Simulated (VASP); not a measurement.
# Rh (Fm-3m) in VASP: notebook

Runs on Rh. Level: LDA. Tasks: single point.

Everything below comes from runs of VASP 6.6.1. Logs are shortened: lines on timing, memory, paths and dates and some standing lists are left out, and cuts for length are marked.

## Step 1: The cell of the first run

Symmetry: Fm-3m, No. 225, cubic system. The conventional cell has a = 3.863 Å, b = 3.863 Å, c = 3.863 Å, α = 90.00°, β = 90.00°, γ = 90.00°. Rh (site symmetry m-3m) has 12 Rh at 2.73 Å within 3.6 Å.

## Step 2: Single point, LDA (14.42 Å³/atom)

The input, INCAR:

```
PREC = Accurate
ENCUT = 500
EDIFF = 1E-6
ISMEAR = 0
SIGMA = 0.1
LREAL = False
LASPH = True
NELM = 120
ALGO = Normal
ISIF = 2
LWAVE = False
LCHARG = False
GGA = CA
NBANDS = 14
GGA_COMPAT = False
```

The input, KPOINTS:

```
regular mesh
0
Gamma
  20 20 20
```

The input, POSCAR:

```
Rh
1.0
    0.0000000000      1.9317370099      1.9317370099
    1.9317370099      0.0000000000      1.9317370099
    1.9317370099      1.9317370099      0.0000000000
Rh
1
Direct
    0.0000000000      0.0000000000      0.0000000000
```

Potentials or basis: VASP PAW LDA potentials, release 64 (Rh_pv).

Started as:

```sh
$ cat potpaw_LDA.64/Rh_pv/POTCAR > POTCAR
$ mpirun -np 1 vasp_std > vasp.out
```

OUTCAR:

```text
PREC = Accurate
   ENCUT = 500
   EDIFF = 1E-6
   ISMEAR = 0
   LREAL = False
   LASPH = True
   NELM = 120
   ISIF = 2
   GGA = CA

 ion  position               nearest neighbor table
   1  0.000  0.000  0.000-

  LATTYP: Found a face centered cubic cell.
 ALAT       =     3.8634740198

  Lattice vectors:

 A1 = (   0.0000000000,   1.9317370099,   1.9317370099)
 A2 = (   1.9317370099,   0.0000000000,   1.9317370099)
 A3 = (   1.9317370099,   1.9317370099,   0.0000000000)

Analysis of symmetry for initial positions (statically):
=====================================================================
 Subroutine PRICEL returns:
 Original cell was already a primitive cell.

 Routine SETGRP: Setting up the symmetry group for a
 face centered cubic supercell.

 Subroutine GETGRP returns: Found 48 space group operations
 (whereof 48 operations were pure point group operations)
 out of a pool of 48 trial point group operations.

The static configuration has the point symmetry O_h .

Analysis of symmetry for dynamics (positions and initial velocities):
=====================================================================
 Subroutine PRICEL returns:
 Original cell was already a primitive cell.

 Routine SETGRP: Setting up the symmetry group for a
 face centered cubic supercell.

 Subroutine GETGRP returns: Found 48 space group operations
 (whereof 48 operations were pure point group operations)
 out of a pool of 48 trial point group operations.

The dynamic configuration has the point symmetry O_h .

 Subroutine INISYM returns: Found 48 space group operations
 (whereof 48 operations are pure point group operations),
 and found     1 'primitive' translations

----------------------------------------------------------------------------------------

                                     Primitive cell

  volume of cell :      14.4170

  direct lattice vectors                    reciprocal lattice vectors
     0.000000000  1.931737010  1.931737010    -0.258834405  0.258834405  0.258834405
     1.931737010  0.000000000  1.931737010     0.258834405 -0.258834405  0.258834405
     1.931737010  1.931737010  0.000000000     0.258834405  0.258834405 -0.258834405

  length of vectors
     2.731888678  2.731888678  2.731888678     0.448314341  0.448314341  0.448314341

  position of ions in fractional coordinates (direct lattice)
     0.000000000  0.000000000  0.000000000

[... 75 lines left out ...]
   EDIFF  = 0.1E-05   stopping-criterion for ELM
   LREAL  =      F    real-space projection
[... 7 lines left out ...]
   TEBEG  =    0.0;   TEEND  =   0.0 temperature during run
   PSTRESS=    0.0 pullay stress
   NELECT =      15.0000    total number of electrons
   NUPDOWN=      -1.0000    fix difference up-down
   EMIN   =  10.00;   EMAX   =-10.00  energy-range for DOS
   EFERMI =   0.00;   METHOD = LEGACY
   ISMEAR =     0;   SIGMA  =   0.10  broadening in eV -4-tet -1-fermi 0-gaus
   EFERMI_NEDOS =   21; number of points for ismear=-14 and -15
   IALGO  =     38    algorithm
   IMIX   =      4    mixing-type and parameters
     AMIX     =   0.40;   BMIX     =  1.00
     AMIX_MAG =   1.60;   BMIX_MAG =  1.00
  volume/ion in A,a.u.               =      14.42        97.29
  Fermi-wavevector in a.u.,A,eV,Ry     =   1.658876  3.134821 37.441458  2.751870
  Thomas-Fermi vector in A             =   2.746381
   LORBIT       =      0    0 simple, 1 ext, 2 COOP (PROOUT), +10 PAW based schemes
   GGA     = CA    functional components
   LHFCALC =     F    Hartree Fock is set to
   AEXX    =    0.0000 exact exchange contribution
   IVDW    =     0    specifies the selected vdW correction
   LEPSILON=     F    determine dielectric tensor
   LRPA    =     F    only Hartree local field effects (RPA)
 non-spin polarized calculation
 Gauss-broadening in eV      SIGMA  =   0.10
  energy-cutoff  :      500.00
  volume of cell :       14.42
 maximum number of plane-waves:       380
   NGX =  9   NGY =  9   NGZ =  9

 number of electron      14.9999995 magnetization

 Free energy of the ion-electron system (eV)
  ---------------------------------------------------
  ext. energy  EPLUGINS =         0.00000000
  ---------------------------------------------------
  free energy    TOTEN  =        -8.60442649 eV

  energy without entropy =       -8.59815341  energy(sigma->0) =       -8.60128995

 E-fermi :  10.8512     XC(G=0): -14.0517

 val. band max:       10.8413060647   @ k =  -0.3000   0.3000   0.1000
 cond. band min:      10.8532648260   @ k =  -0.3500   0.2500   0.0500
 fundamental gap:      0.0119587613
 Fermi energy:        10.8511648321

 k-point     1 :       0.0000    0.0000    0.0000
  band No.  band energies     occupation
      1     -35.2350      2.00000
      2     -35.2350      2.00000
      3     -35.2350      2.00000
      4       3.1668      2.00000
      5       7.9589      2.00000
      6       7.9589      2.00000
      7       7.9589      2.00000
      8       9.9335      2.00000
      9       9.9335      2.00000
     10      26.8276      0.00000
     11      31.3288      0.00000
     12      31.9635      0.00000
     13      31.9635      0.00000
     14      31.9635      0.00000
[... 377 lines left out ...]
      1     -35.7622      2.00000
      2     -35.3259      2.00000
      3     -35.3050      2.00000
      4       5.2501      2.00000
      5       8.0324      2.00000
      6       8.1123      2.00000
      7       9.3334      2.00000
      8      10.6715      1.98896
      9      11.3745      0.00000
     10      21.7254      0.00000
     11      27.1405      0.00000
     12      31.3277      0.00000
     13      31.9022      0.00000
     14      33.4943      0.00000

 [... further k-points ...]

------------------------ aborting loop because EDIFF is reached ----------------------------------------

  FORCE on cell =-STRESS in cart. coord.  units (eV):
  Direction    XX          YY          ZZ          XY          YZ          ZX
  --------------------------------------------------------------------------------------
  -------------------------------------------------------------------------------------
  Total       -1.9164537     -1.9164537     -1.9164537      0.0000000     -0.0000000     -0.0000000
  in kB     -212.9780878   -212.9780878   -212.9780878      0.0000000     -0.0000000     -0.0000000
  external PRESSURE =    -212.9780878 kB  Pullay stress =       0.0000000 kB

 VOLUME and BASIS-vectors are now :
 -----------------------------------------------------------------------------
  energy-cutoff  :      500.00
  volume of cell :       14.42
      direct lattice vectors                 reciprocal lattice vectors
     0.000000000  1.931737010  1.931737010    -0.258834405  0.258834405  0.258834405
     1.931737010  0.000000000  1.931737010     0.258834405 -0.258834405  0.258834405
     1.931737010  1.931737010  0.000000000     0.258834405  0.258834405 -0.258834405

 POSITION                                       TOTAL-FORCE (eV/Angst)
 -----------------------------------------------------------------------------------
      0.00000      0.00000      0.00000         0.000000     -0.000000      0.000000
 -----------------------------------------------------------------------------------
    total drift:                                0.000000      0.000000      0.000000

  FREE ENERGIE OF THE ION-ELECTRON SYSTEM (eV)
  ---------------------------------------------------
  free  energy   TOTEN  =        -8.6044264895 eV

  energy  without entropy=       -8.5981534091  energy(sigma->0) =       -8.60128995
```

stdout:

```text
POSCAR found type information on POSCAR Rh
 POSCAR found :  1 types and       1 ions
 scaLAPACK will be used
 LDA part: xc-table for (Slater(with rela. corr.)+CA(PZ))
 , standard interpolation
 POSCAR, INCAR and KPOINTS ok, starting setup
 FFT: planning ... GRIDC
 FFT: planning ... GRID_SOFT
 FFT: planning ... GRID
 WAVECAR not read
 entering main loop
```

It took 40 s on 1 thread of Intel Xeon 8481C, shared host; peak memory 0.15 GiB.

Results:

```
Free energy            : -8.6044 eV
Pressure               : -21.3 GPa
Band gap on the k mesh : zero (an odd number of electrons rules out a gap without spin polarisation)
```

Caveat: the cell stands under tension.

## Step 3: Single point, LDA (12.43 Å³/atom)

This run uses another cell than the first one, of 12.43 Å³/atom.

The input, INCAR:

```
PREC = Accurate
ENCUT = 500
EDIFF = 1E-6
ISMEAR = 0
SIGMA = 0.1
LREAL = F
LASPH = T
NELM = 120
ALGO = Normal
ISIF = 2
LWAVE = F
LCHARG = F
NBANDS = 14
GGA_COMPAT = F
```

The input, KPOINTS:

```
Automatic mesh
0
Gamma
  20 20 20
```

The input, POSCAR:

```
Rh
1.0
    0.0000000000      1.8387179638      1.8387179638
    1.8387179638      0.0000000000      1.8387179638
    1.8387179638      1.8387179638      0.0000000000
Rh
1
Direct
    0.0000000000      0.0000000000      0.0000000000
```

Potentials or basis: VASP PAW LDA potentials, release 64 (Rh_pv).

Started as:

```sh
$ cat potpaw_LDA.64/Rh_pv/POTCAR > POTCAR
$ mpirun -np 1 vasp_std > vasp.out
```

Run time: 23 s. Hardware: 1 thread of Intel Xeon 8481C, shared host; peak memory 0.15 GiB.

It converged, with:

* Free energy: -8.6287 eV
* Pressure: 24.1 GPa
* Band gap on the k mesh: zero (an odd number of electrons rules out a gap without spin polarisation)

Levels at points of the mesh, in eV from the Fermi level:
| k point | band 4 | band 5 | band 6 | band 7 | band 8 | band 9 | band 10 | band 11 |
| --- | --- | --- | --- | --- | --- | --- | --- | --- |
| (0.00, 0.00, 0.00) | -8.79 | -3.64 | -3.64 | -3.64 | -1.15 | -1.15 | 15.80 | 20.07 |
| (0.50, 0.00, 0.00) | -7.07 | -3.73 | -3.73 | 0.60 | 0.69 | 0.69 | 9.69 | 15.37 |
| (0.50, 0.50, 0.00) | -7.37 | -6.97 | 0.68 | 1.19 | 1.19 | 3.36 | 13.60 | 13.80 |

Caveat: the cell stands under pressure.
